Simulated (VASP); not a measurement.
# ZnGe3 (Pm-3m) in VASP: further runs, part 2 of 2

VASP 6.6.1. The steps go on from the part before.

## (4) Single point, PBE

This run uses another cell than the first one, of 19.20 Å³/atom.

The input, INCAR:

```
SYSTEM = ZnGe3
PREC = Accurate
ENCUT = 520
EDIFF = 1E-7
ISMEAR = -1
SIGMA = 0.05
LREAL = .FALSE.
LASPH = .TRUE.
NELM = 100
ALGO = Normal
ISIF = 2
LWAVE = .FALSE.
LCHARG = .FALSE.
GGA = PE
NBANDS = 35
```

The input, KPOINTS:

```
regular mesh
0
G
  6 6 6
  0 0 0
```

The input, POSCAR:

```
ZnGe3
1.0
    4.2503264838      0.0000000000      0.0000000000
    0.0000000000      4.2503264838      0.0000000000
    0.0000000000      0.0000000000      4.2503264838
Ge Zn
3 1
Direct
    0.5000000000      0.5000000000      0.0000000000
    0.5000000000      0.0000000000      0.5000000000
    0.0000000000      0.5000000000      0.5000000000
    0.0000000000      0.0000000000      0.0000000000
```

Potentials or basis: VASP PAW PBE potentials, release 64 (Ge_d, Zn).

Started as:

```bash
$ cat potpaw_PBE.64/Ge_d/POTCAR potpaw_PBE.64/Zn/POTCAR > POTCAR
$ mpirun -np 1 vasp_std > vasp.out
```

OUTCAR:

```text
SYSTEM = ZnGe3
   PREC = Accurate
   ENCUT = 520
   EDIFF = 1E-7
   ISMEAR = -1
   LREAL = .FALSE.
   LASPH = .TRUE.
   NELM = 100
   ISIF = 2
   GGA = PE

 ion  position               nearest neighbor table
   1  0.500  0.500  0.000-
   2  0.500  0.000  0.500-
   3  0.000  0.500  0.500-
   4  0.000  0.000  0.000-

  LATTYP: Found a simple cubic cell.
 ALAT       =     4.2503264838

  Lattice vectors:

 A1 = (   4.2503264838,   0.0000000000,   0.0000000000)
 A2 = (   0.0000000000,   4.2503264838,   0.0000000000)
 A3 = (   0.0000000000,   0.0000000000,   4.2503264838)

Analysis of symmetry for initial positions (statically):
=====================================================================
 Subroutine PRICEL returns:
 Original cell was already a primitive cell.

 Routine SETGRP: Setting up the symmetry group for a
 simple cubic supercell.

 Subroutine GETGRP returns: Found 48 space group operations
 (whereof 48 operations were pure point group operations)
 out of a pool of 48 trial point group operations.

The static configuration has the point symmetry O_h .

Analysis of symmetry for dynamics (positions and initial velocities):
=====================================================================
 Subroutine PRICEL returns:
 Original cell was already a primitive cell.

 Routine SETGRP: Setting up the symmetry group for a
 simple cubic supercell.

 Subroutine GETGRP returns: Found 48 space group operations
 (whereof 48 operations were pure point group operations)
 out of a pool of 48 trial point group operations.

The dynamic configuration has the point symmetry O_h .

 Subroutine INISYM returns: Found 48 space group operations
 (whereof 48 operations are pure point group operations),
 and found     1 'primitive' translations
[... 107 lines left out ...]
   EMIN   =  10.00;   EMAX   =-10.00  energy-range for DOS
   EFERMI =   0.00;   METHOD = LEGACY
   ISMEAR =    -1;   SIGMA  =   0.05  broadening in eV -4-tet -1-fermi 0-gaus
   EFERMI_NEDOS =   21; number of points for ismear=-14 and -15
   IALGO  =     38    algorithm
   IMIX   =      4    mixing-type and parameters
     AMIX     =   0.40;   BMIX     =  1.00
     AMIX_MAG =   1.60;   BMIX_MAG =  1.00
  volume/ion in A,a.u.               =      19.20       129.54
  Fermi-wavevector in a.u.,A,eV,Ry     =   1.455852  2.751161 28.837603  2.119504
  Thomas-Fermi vector in A             =   2.572838
   LORBIT       =      0    0 simple, 1 ext, 2 COOP (PROOUT), +10 PAW based schemes
   GGA     = PE    functional components
   LHFCALC =     F    Hartree Fock is set to
   AEXX    =    0.0000 exact exchange contribution
   IVDW    =     0    specifies the selected vdW correction
   LEPSILON=     F    determine dielectric tensor
   LRPA    =     F    only Hartree local field effects (RPA)
 non-spin polarized calculation
  energy-cutoff  :      520.00
  volume of cell :       76.78
 maximum number of plane-waves:      2103
 NGX is ok and might be reduce to    32

 number of electron      54.0000013 magnetization

 Free energy of the ion-electron system (eV)
  ---------------------------------------------------
  ext. energy  EPLUGINS =         0.00000000
  ---------------------------------------------------
  free energy    TOTEN  =       -13.50746363 eV

  energy without entropy =      -13.48318855  energy(sigma->0) =      -13.49532609

 E-fermi :   5.5313     XC(G=0): -11.0129

 val. band max:        5.5041152939   @ k =   0.5000   0.5000   0.1667
 cond. band min:       5.5331951820   @ k =   0.1667   0.1667   0.1667
 fundamental gap:      0.0290798881
 Fermi energy:         5.5312911569

 k-point     1 :       0.0000    0.0000    0.0000
  band No.  band energies     occupation
      1     -19.4004      2.00000
      2     -19.4004      2.00000
      3     -19.4004      2.00000
      4     -19.3885      2.00000
      5     -19.3566      2.00000
      6     -19.3566      2.00000
[... 749 lines left out ...]
     34      15.7739      0.00000
     35      15.7739      0.00000

------------------------ aborting loop because EDIFF is reached ----------------------------------------

  FORCE on cell =-STRESS in cart. coord.  units (eV):
  Direction    XX          YY          ZZ          XY          YZ          ZX
  --------------------------------------------------------------------------------------
  -------------------------------------------------------------------------------------
  Total       -0.6510811     -0.6510811     -0.6510811      0.0000000      0.0000000     -0.0000000
  in kB      -13.5855993    -13.5855993    -13.5855993      0.0000000      0.0000000     -0.0000000
  external PRESSURE =     -13.5855993 kB  Pullay stress =       0.0000000 kB

 VOLUME and BASIS-vectors are now :
 -----------------------------------------------------------------------------
  energy-cutoff  :      520.00
  volume of cell :       76.78
      direct lattice vectors                 reciprocal lattice vectors
     4.250326484  0.000000000  0.000000000     0.235276044  0.000000000  0.000000000
     0.000000000  4.250326484  0.000000000     0.000000000  0.235276044  0.000000000
     0.000000000  0.000000000  4.250326484     0.000000000  0.000000000  0.235276044

 POSITION                                       TOTAL-FORCE (eV/Angst)
 -----------------------------------------------------------------------------------
      2.12516      2.12516      0.00000         0.000000      0.000000      0.000000
      2.12516      0.00000      2.12516         0.000000      0.000000      0.000000
      0.00000      2.12516      2.12516         0.000000      0.000000      0.000000
      0.00000      0.00000      0.00000         0.000000      0.000000      0.000000
 -----------------------------------------------------------------------------------
    total drift:                                0.000000     -0.000000     -0.000000

  FREE ENERGIE OF THE ION-ELECTRON SYSTEM (eV)
  ---------------------------------------------------
  free  energy   TOTEN  =       -13.5074636256 eV

  energy  without entropy=      -13.4831885540  energy(sigma->0) =      -13.49532609
```

stdout:

```text
POSCAR found type information on POSCAR GeZn
 POSCAR found :  2 types and       4 ions
 scaLAPACK will be used
 LDA part: xc-table for (Slater+PW92), standard interpolation
 POSCAR, INCAR and KPOINTS ok, starting setup
 FFT: planning ... GRIDC
 FFT: planning ... GRID_SOFT
 FFT: planning ... GRID
 WAVECAR not read
 entering main loop
```

Run time: 31 s. Hardware: 1 thread of AMD EPYC 7R13 (Zen 3), shared host; peak memory 0.17 GiB.

What came out:

| Quantity | Value |
| --- | --- |
| Free energy | -13.5075 eV |
| Pressure | -1.4 GPa |
| Band gap on the k mesh | zero (bands 27 and 28 overlap by 3.45 eV) |

## (5) Summary

| cell | gap on the mesh (eV) | pressure (GPa) |
| --- | --- | --- |
| a = 4.194 Å, 4 atoms | none | 1.2 |
| a = 4.136 Å, 4 atoms | none | 4.5 |
| a = 4.250 Å, 4 atoms | none | -1.4 |

Alike in all rows: task single point; level PBE; potentials or basis VASP PAW PBE potentials, release 64 (Ge_d, Zn); no spin polarisation; k mesh 6 × 6 × 6; cutoff (eV) 520; smearing fermi-dirac 0.05 eV.

Caveats: the cell stands under pressure (at least some runs).

Total energies depend on the potentials used, so only differences within one code and one set of settings carry meaning.

The gap in the log of VASP goes by the Fermi energy; the results here count the filled bands.